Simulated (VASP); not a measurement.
# BeC2 (I4/mmm) in VASP: further runs

The runs below take BeC2 through single point, relaxation of cell and atoms, with PBEsol.

All numbers are computed with VASP 6.6.1; they aren't measurements. Logs are shortened: lines on timing, memory, paths and dates and some standing lists are left out, and cuts for length are marked.

**1. The cell of the first run**

Symmetry: I4/mmm, No. 139, tetragonal system. The conventional cell has a = 3.420 Å, b = 3.420 Å, c = 4.675 Å, α = 90.00°, β = 90.00°, γ = 90.00°. Be (site symmetry 4/mmm) has 2 C at 1.71 Å within 2.3 Å. C (site symmetry 4mm) has 1 C at 1.25 Å within 1.7 Å.

**2. Single point, PBEsol**

Contents of INCAR:

```
PREC = Accurate
ENCUT = 520
EDIFF = 1E-6
ISMEAR = 0
SIGMA = 0.01
LREAL = F
LASPH = T
NELM = 100
ALGO = Normal
ISIF = 2
LWAVE = F
LCHARG = F
GGA = PS
NBANDS = 12
```

Contents of KPOINTS:

```
Automatic mesh
0
Gamma
  10 10 10
```

Contents of POSCAR:

```
BeC2
1.0
   -1.7101782599      1.7101782599      2.3375284665
    1.7101782599     -1.7101782599      2.3375284665
    1.7101782599      1.7101782599     -2.3375284665
Be C
1 2
Direct
    0.0000000000      0.0000000000      0.0000000000
    0.6339011010      0.6339011010      0.0000000000
    0.3660988990      0.3660988990      0.0000000000
```

Potentials or basis: VASP PAW PBE potentials, release 64 (Be, C).

On the command line:

```bash
$ cat potpaw_PBE.64/Be/POTCAR potpaw_PBE.64/C/POTCAR > POTCAR
$ mpirun -np 1 vasp_std > vasp.out
```

OUTCAR:

```text
PREC = Accurate
   ENCUT = 520
   EDIFF = 1E-6
   ISMEAR = 0
   LREAL = F
   LASPH = T
   NELM = 100
   ISIF = 2
   GGA = PS

 ion  position               nearest neighbor table
   1  0.000  0.000  0.000-   2 1.71   3 1.71
   2  0.634  0.634  0.000-   3 1.25   1 1.71
   3  0.366  0.366  0.000-   2 1.25   1 1.71

  LATTYP: Found a body centered tetragonal cell.
 ALAT       =     3.4203565198
 C/A-ratio  =     1.3668332251

  Lattice vectors:

 A1 = (  -1.7101782599,   1.7101782599,   2.3375284665)
 A2 = (   1.7101782599,  -1.7101782599,   2.3375284665)
 A3 = (   1.7101782599,   1.7101782599,  -2.3375284665)

Analysis of symmetry for initial positions (statically):
=====================================================================
 Subroutine PRICEL returns:
 Original cell was already a primitive cell.

 Routine SETGRP: Setting up the symmetry group for a
 body centered tetragonal supercell.

 Subroutine GETGRP returns: Found 16 space group operations
 (whereof 16 operations were pure point group operations)
 out of a pool of 16 trial point group operations.

The static configuration has the point symmetry D_4h.

Analysis of symmetry for dynamics (positions and initial velocities):
=====================================================================
 Subroutine PRICEL returns:
 Original cell was already a primitive cell.

 Routine SETGRP: Setting up the symmetry group for a
 body centered tetragonal supercell.

 Subroutine GETGRP returns: Found 16 space group operations
 (whereof 16 operations were pure point group operations)
 out of a pool of 16 trial point group operations.

The dynamic configuration has the point symmetry D_4h.

 Subroutine INISYM returns: Found 16 space group operations
 (whereof 16 operations are pure point group operations),
 and found     1 'primitive' translations

----------------------------------------------------------------------------------------

                                     Primitive cell

  volume of cell :      27.3464

  direct lattice vectors                    reciprocal lattice vectors
    -1.710178260  1.710178260  2.337528466     0.000000000  0.292367183  0.213901138
     1.710178260 -1.710178260  2.337528466     0.292367183  0.000000000  0.213901138
     1.710178260  1.710178260 -2.337528466     0.292367183  0.292367183  0.000000000

  length of vectors
     3.363548527  3.363548527  3.363548527     0.362259943  0.362259943  0.413469635

  position of ions in fractional coordinates (direct lattice)
     0.000000000  0.000000000  0.000000000
     0.633901101  0.633901101  0.000000000
     0.366098899  0.366098899  0.000000000

  ion indices of the primitive-cell ions
   primitive index   ion index
                 1           1
                 2           2
                 3           3

----------------------------------------------------------------------------------------

 KPOINTS: Automatic mesh

Automatic generation of k-mesh.
 Grid dimensions read from file:
 generate k-points for:   10   10   10

 Generating k-lattice:

  Cartesian coordinates                     Fractional coordinates (reciprocal lattice)
     0.000000000  0.029236718  0.021390114     0.100000000  0.000000000  0.000000000
     0.029236718  0.000000000  0.021390114     0.000000000  0.100000000  0.000000000
     0.029236718  0.029236718  0.000000000     0.000000000  0.000000000  0.100000000

  Length of vectors
     0.036225994  0.036225994  0.041346964

  Shift w.r.t. Gamma in fractional coordinates (k-lattice)
     0.000000000  0.000000000  0.000000000

 Subroutine IBZKPT returns following result:
 ===========================================

 Found    102 irreducible k-points:

 Following reciprocal coordinates:
            Coordinates               Weight
  0.000000  0.000000  0.000000      1.000000
  0.100000  0.000000 -0.000000      8.000000
  0.200000  0.000000 -0.000000      8.000000
  0.300000  0.000000  0.000000      8.000000
  0.400000  0.000000  0.000000      8.000000
  0.500000  0.000000 -0.000000      4.000000
[... 16 lines left out ...]
  0.300000  0.300000  0.000000      8.000000
  0.400000  0.300000  0.000000     16.000000
 [... further k-points ...]
   k-points           NKPTS =    102   k-points in BZ     NKDIM =    102   number of bands    NBANDS=     12
   number of dos      NEDOS =    301   number of ions     NIONS =      3
   total plane-waves  NPLWV =  21952
   dimension x,y,z NGX =    28 NGY =   28 NGZ =   28
   dimension x,y,z NGXF=    56 NGYF=   56 NGZF=   56
   ions per type =               1   2
   NGX,Y,Z   is equivalent  to a cutoff of  13.84, 13.84, 13.84 a.u.
   NGXF,Y,Z  is equivalent  to a cutoff of  27.68, 27.68, 27.68 a.u.
 SYSTEM =  unknown system
   PREC   = accura    normal or accurate (medium, high low for compatibility)
   ISTART =      0    job   : 0-new  1-cont  2-samecut
   ICHARG =      2    charge: 1-file 2-atom 10-const
   ISPIN  =      1    spin polarized calculation?
   LNONCOLLINEAR =      F non collinear calculations
   LSORBIT =      F    spin-orbit coupling
   LASPH  =      T    aspherical Exc in radial PAW
   ENCUT  =  520.0 eV  38.22 Ry    6.18 a.u.   6.25  6.25  6.25*2*pi/ulx,y,z
   NELM   =    100;   NELMIN=  2; NELMDL= -5     # of ELM steps
   EDIFF  = 0.1E-05   stopping-criterion for ELM
   LREAL  =      F    real-space projection
   EDIFFG = 0.1E-04   stopping-criterion for IOM
   NSW    =      0    number of steps for IOM
   IBRION =     -1    ionic relax: 0-MD 1-quasi-New 2-CG
   NFREE  =      0    steps in history (QN), initial steepest desc. (CG)
   ISIF   =      2    stress and relaxation
   ISYM   =      2    0-nonsym 1-usesym 2-fastsym
   POTIM  = 0.5000    time-step for ionic-motion
   TEBEG  =    0.0;   TEEND  =   0.0 temperature during run
   PSTRESS=    0.0 pullay stress
   NELECT =      10.0000    total number of electrons
   NUPDOWN=      -1.0000    fix difference up-down
   EMIN   =  10.00;   EMAX   =-10.00  energy-range for DOS
   EFERMI =   0.00;   METHOD = LEGACY
   ISMEAR =     0;   SIGMA  =   0.01  broadening in eV -4-tet -1-fermi 0-gaus
   EFERMI_NEDOS =   21; number of points for ismear=-14 and -15
   IALGO  =     38    algorithm
   IMIX   =      4    mixing-type and parameters
     AMIX     =   0.40;   BMIX     =  1.00
     AMIX_MAG =   1.60;   BMIX_MAG =  1.00
  volume/ion in A,a.u.               =       9.12        61.51
  Fermi-wavevector in a.u.,A,eV,Ry     =   1.170689  2.212282 18.646964  1.370513
  Thomas-Fermi vector in A             =   2.307144
   LORBIT       =      0    0 simple, 1 ext, 2 COOP (PROOUT), +10 PAW based schemes
   GGA     = PS    functional components
   LHFCALC =     F    Hartree Fock is set to
   AEXX    =    0.0000 exact exchange contribution
   IVDW    =     0    specifies the selected vdW correction
   LEPSILON=     F    determine dielectric tensor
   LRPA    =     F    only Hartree local field effects (RPA)
 non-spin polarized calculation
 Gauss-broadening in eV      SIGMA  =   0.01
  energy-cutoff  :      520.00
  volume of cell :       27.35
 maximum number of plane-waves:       748
 NGX is ok and might be reduce to    28
   NGX = 13   NGY = 13   NGZ = 13

 number of electron      10.0000000 magnetization

 number of electron       9.9999999 magnetization

 Free energy of the ion-electron system (eV)
  ---------------------------------------------------
  ext. energy  EPLUGINS =         0.00000000
  ---------------------------------------------------
  free energy    TOTEN  =       -20.55317788 eV

  energy without entropy =      -20.55317788  energy(sigma->0) =      -20.55317788

 E-fermi :   3.5225     XC(G=0): -10.6015

 val. band max:        3.3913658513   @ k =   0.5000   0.5000   0.2000
 cond. band min:       4.6802022793   @ k =   0.5000   0.5000  -0.0000
 fundamental gap:      1.2888364280
 Fermi energy:         3.5225009816

 k-point     1 :       0.0000    0.0000    0.0000
  band No.  band energies     occupation
      1     -11.4639      2.00000
      2      -1.2780      2.00000
      3       0.3712      2.00000
      4       3.2051      2.00000
      5       3.2051      2.00000
      6       7.0612      0.00000
      7       7.0612      0.00000
      8      11.7662      0.00000
      9      11.7662      0.00000
     10      13.5974      0.00000
     11      15.0799      0.00000
     12      16.6590      0.00000

 k-point     2 :       0.1000    0.0000   -0.0000
  band No.  band energies     occupation
      1     -11.3642      2.00000
      2      -1.5080      2.00000
      3       0.2839      2.00000
      4       3.0130      2.00000
      5       3.0611      2.00000
      6       7.2227      0.00000
      7       7.2438      0.00000
      8      11.4076      0.00000
      9      11.6845      0.00000
     10      13.2878      0.00000
     11      15.9428      0.00000
     12      16.2675      0.00000

 k-point     3 :       0.2000    0.0000   -0.0000
  band No.  band energies     occupation
      1     -11.0825      2.00000
      2      -2.1501      2.00000
      3       0.0736      2.00000
      4       2.6083      2.00000
      5       2.7941      2.00000
      6       7.3718      0.00000
      7       7.4503      0.00000
      8      11.0849      0.00000
      9      11.8631      0.00000
     10      12.9760      0.00000
     11      16.2870      0.00000
     12      17.6675      0.00000

 k-point     4 :       0.3000    0.0000    0.0000
  band No.  band energies     occupation
      1     -10.6805      2.00000
      2      -3.0136      2.00000
      3      -0.1537      2.00000
      4       2.2239      2.00000
      5       2.5940      2.00000
      6       7.1277      0.00000
      7       7.3283      0.00000
      8      11.4758      0.00000
      9      12.7182      0.00000
     10      12.8147      0.00000
     11      16.9296      0.00000
     12      19.3870      0.00000

 k-point     5 :       0.4000    0.0000    0.0000
  band No.  band energies     occupation
      1     -10.2910      2.00000
      2      -3.7747      2.00000
      3      -0.3167      2.00000
      4       1.9698      2.00000
      5       2.4939      2.00000
      6       6.7636      0.00000
      7       7.0838      0.00000
      8      12.1948      0.00000
      9      12.7412      0.00000
     10      13.8611      0.00000
     11      17.7710      0.00000
     12      20.7351      0.00000
[... 228 lines left out ...]
      1     -10.6654      2.00000
      2      -2.3114      2.00000
      3      -0.9856      2.00000
      4       2.0146      2.00000
      5       2.5416      2.00000
      6       6.1140      0.00000
      7       9.2326      0.00000
      8      10.7961      0.00000
      9      11.2420      0.00000
     10      14.3474      0.00000
     11      16.9017      0.00000
     12      20.4350      0.00000

 k-point    22 :      -0.2000    0.2000    0.0000
  band No.  band energies     occupation
      1     -10.9648      2.00000
      2      -1.8837      2.00000
      3      -0.7051      2.00000
      4       2.6609      2.00000
      5       2.8209      2.00000
      6       6.0491      0.00000
      7       9.1287      0.00000
      8      10.1824      0.00000
      9      11.1056      0.00000
     10      14.6268      0.00000
     11      15.7764      0.00000
     12      20.0918      0.00000

 k-point    23 :       0.3000    0.3000    0.0000
  band No.  band energies     occupation
      1      -9.9064      2.00000
      2      -3.4140      2.00000
      3      -1.0617      2.00000
      4      -0.0293      2.00000
      5       1.9361      2.00000
      6       7.2616      0.00000
      7       9.7037      0.00000
      8      11.4266      0.00000
      9      13.3244      0.00000
     10      14.4576      0.00000
     11      18.3899      0.00000
     12      20.0810      0.00000

 k-point    24 :       0.4000    0.3000    0.0000
  band No.  band energies     occupation
      1      -9.7840      2.00000
      2      -3.2101      2.00000
      3      -1.6079      2.00000
      4      -0.0965      2.00000
      5       1.7973      2.00000
      6       7.1150      0.00000
      7      10.2803      0.00000
      8      11.2444      0.00000
      9      12.8840      0.00000
     10      14.7892      0.00000
     11      19.2804      0.00000
     12      20.3292      0.00000

 [... further k-points ...]
[... 5 lines left out ...]
  --------------------------------------------------------------------------------------
  -------------------------------------------------------------------------------------
  Total        0.8581486      0.8581486      1.0452414      0.0000000     -0.0000000      0.0000000
  in kB       50.2774728     50.2774728     61.2389229      0.0000000     -0.0000000      0.0000000
  external PRESSURE =      53.9312895 kB  Pullay stress =       0.0000000 kB

 VOLUME and BASIS-vectors are now :
 -----------------------------------------------------------------------------
  energy-cutoff  :      520.00
  volume of cell :       27.35
      direct lattice vectors                 reciprocal lattice vectors
    -1.710178260  1.710178260  2.337528466     0.000000000  0.292367183  0.213901138
     1.710178260 -1.710178260  2.337528466     0.292367183  0.000000000  0.213901138
     1.710178260  1.710178260 -2.337528466     0.292367183  0.292367183  0.000000000

 POSITION                                       TOTAL-FORCE (eV/Angst)
 -----------------------------------------------------------------------------------
      0.00000      0.00000      0.00000         0.000000      0.000000     -0.000000
      0.00000      0.00000      2.96352         0.000000      0.000000      0.129375
      0.00000      0.00000      1.71153        -0.000000     -0.000000     -0.129375
 -----------------------------------------------------------------------------------
    total drift:                                0.000000      0.000000     -0.000000

  FREE ENERGIE OF THE ION-ELECTRON SYSTEM (eV)
  ---------------------------------------------------
  free  energy   TOTEN  =       -20.5531778795 eV

  energy  without entropy=      -20.5531778795  energy(sigma->0) =      -20.55317788
```

Run time: 30 s. Hardware: 1 thread of Intel Xeon Platinum 8259CL at 2.50GHz (Skylake/Cascade Lake), shared host; peak memory 0.16 GiB.

What came out:

```yaml
Free_energy: -20.5532 eV
Pressure: 5.4 GPa
Largest_force: 0.129 eV/Å
Band_gap_on_the_k_mesh: 1.29 eV, indirect (least direct gap 2.58 eV)
```

Forces on the atoms (eV/Å):
```
Be   0.000  0.000  0.000
C    0.000  0.000  0.129
C    0.000  0.000 -0.129
```

Stress tensor (GPa, compression positive):
```
5.03 0.00 0.00
0.00 5.03 0.00
0.00 0.00 6.12
```

Caveat: the PAW data sets were made with another functional, which shifts forces and pressure a little. A k mesh can miss the band edges.

**3. Relaxation of cell and atoms, PBEsol, target pressure 5 GPa, at which the enthalpy is minimised**

This run uses another cell than the first one, of 10.14 Å³/atom, 1.113 times its volume.

Contents of INCAR:

```
SYSTEM = BeC2
PREC = Accurate ; ENCUT = 600
EDIFF = 1E-6 ; ISMEAR = 0
SIGMA = 0.01 ; LREAL = .False.
LASPH = .True. ; NELM = 100
ALGO = Normal ; ISIF = 3
LWAVE = .False. ; LCHARG = .False.
GGA = PS ; IBRION = 2
NSW = 80 ; EDIFFG = -0.001
PSTRESS = 50.0
```

Contents of KPOINTS:

```
Automatic mesh
0
Gamma
  10 10 10
  0 0 0
```

Contents of POSCAR:

```
BeC2
1.0
   -1.8053396290      1.8053396290      2.3338137260
    1.8053396290     -1.8053396290      2.3338137260
    1.8053396290      1.8053396290     -2.3338137260
Be C
1 2
Direct
    0.0000000000      0.0000000000      0.0000000000
    0.6339862762      0.6339862762      0.0000000000
    0.3660137238      0.3660137238      0.0000000000
```

Potentials or basis: VASP PAW PBE potentials, release 64 (Be, C).

On the command line:

```bash
$ cat potpaw_PBE.64/Be/POTCAR potpaw_PBE.64/C/POTCAR > POTCAR
$ mpirun -np 1 vasp_std > vasp.out
```

Wall time 5.1 min (1 thread of Intel Xeon Platinum 8259CL at 2.50GHz (Skylake/Cascade Lake), shared host); peak memory 0.18 GiB.

Results (log left out):

```
Free energy                                            : -20.5573 eV
Relaxed volume                                         : 9.09 Å³/atom
Relaxed cell                                           : a = 3.362 Å, b = 3.362 Å, c = 3.362 Å, α = 118.94°, β = 118.94°, γ = 91.85°
Space group after relaxing (to 0.05 Å)                 : I4/mmm (No. 139)
Energy change on relaxing (the enthalpy is what falls) : +13.8 meV/atom
Ionic steps                                            : 43
Pressure after relaxing                                : 5.0 GPa
Band gap on the k mesh                                 : 1.25 eV, indirect (least direct gap 2.56 eV)
```

The path:
```tsv
step	energy change (eV)	largest force (eV/Å)	pressure (GPa)	volume (Å³)
1	0.0000	0.1216	0.18	30.43
3	0.0200	0.0994	5.54	29.08
5	0.0273	1.0395	3.60	28.50
7	0.0336	0.4376	4.69	27.65
9	0.0453	0.0868	5.46	27.17
11	0.0449	0.0352	5.46	27.18
13	0.0419	0.0523	5.28	27.27
15	0.0409	0.0070	5.01	27.30
17	0.0409	0.0015	5.00	27.30
19	0.0409	0.0082	4.96	27.30
21	0.0410	0.0021	4.95	27.30
23	0.0412	0.0139	4.98	27.29
25	0.0411	0.0069	4.97	27.29
27	0.0412	0.0016	5.00	27.29
29	0.0412	0.0002	5.00	27.29
31	0.0412	0.0004	4.99	27.29
33	0.0413	0.0019	4.99	27.29
35	0.0417	0.0036	5.02	27.27
37	0.0415	0.0014	5.03	27.28
39	0.0415	0.0017	5.01	27.28
41	0.0415	0.0048	4.97	27.28
43	0.0414	0.0005	5.01	27.28
```

Final structure:
```xyz
3
Lattice="-1.7078 1.7078 2.3385 1.7078 -1.7078 2.3385 1.7078 1.7078 -2.3385" Properties=species:S:1:pos:R:3 pbc="T T T"
Be    0.0000    0.0000    0.0000
C     0.0000    0.0000    2.9653
C     0.0000    0.0000    1.7117
```

Levels at points of the mesh, in eV from the valence-band top:
| k point | band 2 | band 3 | band 4 | band 5 | band 6 | band 7 | band 8 | band 9 |
| --- | --- | --- | --- | --- | --- | --- | --- | --- |
| (0.00, 0.00, 0.00) | -4.68 | -3.02 | -0.19 | -0.19 | 3.64 | 3.64 | 8.38 | 8.38 |
| (0.50, 0.00, 0.00) | -7.50 | -3.78 | -1.51 | -0.93 | 3.22 | 3.57 | 9.16 | 9.28 |
| (0.50, 0.50, 0.00) | -6.09 | -5.44 | -3.62 | -1.31 | 1.25 | 7.84 | 9.23 | 9.98 |
| (0.50, 0.50, 0.50) | -8.21 | -3.68 | -3.68 | -1.98 | 6.47 | 6.86 | 8.69 | 8.69 |

Caveat: the cell is relaxed towards a set pressure, so the enthalpy falls and the energy may rise; the PAW data sets were made with another functional, which shifts forces and pressure a little.
